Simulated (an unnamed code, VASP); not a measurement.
**Two plane-wave programs on Y**

Contents of INCAR:

```
SYSTEM = Y
ALGO     = Normal         ! electronic algorithm
EDIFF    = 1E-6           ! SCF threshold, eV
ENCUT    = 520            ! plane-wave cutoff, eV
GGA      = PS             ! functional
ISIF     = 2              ! what is computed and relaxed
ISMEAR   = 0              ! smearing method
LASPH    = .TRUE.         ! aspherical terms in the spheres
LCHARG   = .FALSE.        ! write CHGCAR
LREAL    = .FALSE.        ! projectors in reciprocal space
LWAVE    = .FALSE.        ! write WAVECAR
NBANDS   = 12             ! bands
NELM     = 60             ! most SCF steps
PREC     = Accurate       ! precision mode
SIGMA    = 0.15           ! smearing width, eV
```

The input KPOINTS:

```
k-points
0
G
  16 16 16
  0 0 0
```

POSCAR

```
Y
1.0
    0.0000000000      2.3607500000      2.5471250000
    2.3607500000      0.0000000000      2.5471250000
    2.3607500000      2.3607500000      0.0000000000
Y
1
Direct
    0.0000000000      0.0000000000      0.0000000000
```

Input for the unnamed code:

```yaml
crystal:
  lattice:
    - [0.0, 2.36075, 2.547125]
    - [2.36075, 0.0, 2.547125]
    - [2.36075, 2.36075, 0.0]
  atoms:
    - { symbol: "Y", position: [0.0, 0.0, 0.0] }
basis:
  ecutwfc: 420
kpoints:
  mp_grid: { grid: [16, 16, 16] }
hamiltonian:
  xc: pbesol
scf:
  occupations: { method: gaussian, width: 0.15 }
output:
  forces: true
  stress: true
  eigenvalues: true
```

Change from the starting cell: strain -0.050 along x and y, +0.025 along z, atoms carried along.

Alike in both runs: task single point; functional PBEsol; k mesh 16 × 16 × 16; occupations gaussian, width 0.15 eV; no spin polarisation.

```csv
,VASP,unnamed code
version,VASP 6.6.1,unnamed code
potentials or method,"VASP PAW PBE potentials, release 64 (Y_sv)","scalar-relativistic, plane waves, PAW"
plane-wave cutoff (eV),520,420
valence electrons in the cell,11,11
```

```tsv
	VASP	unnamed code	unnamed code less VASP
gap on the k mesh at the Fermi level (eV)	none	none	-
pressure (GPa)	3.7	3.9	+0.18
traceless stress, the component that is largest in VASP (GPa)	-1.81	-1.79	+0.025
```

VASP's potentials were made for PBE, not for PBEsol. A gap of «none» marks a metal or a gap that the smearing closes. With one functional, cell and mesh, what is left measures potentials, basis and numerics.

How long it took:

- unnamed code: 5.3 s of wall time on 1 thread of an Arm Neoverse V1, started by `dft run input.yaml --threads 1 --pin off --max-ram 2560MiB --backend cpu --events-out ev --progress --plain --runs-dir out`.

Each time is that of a single run on a shared host, so it is rough. A time includes anything else that the run computed. The unnamed code was a development build. These times show the scale of the cost.
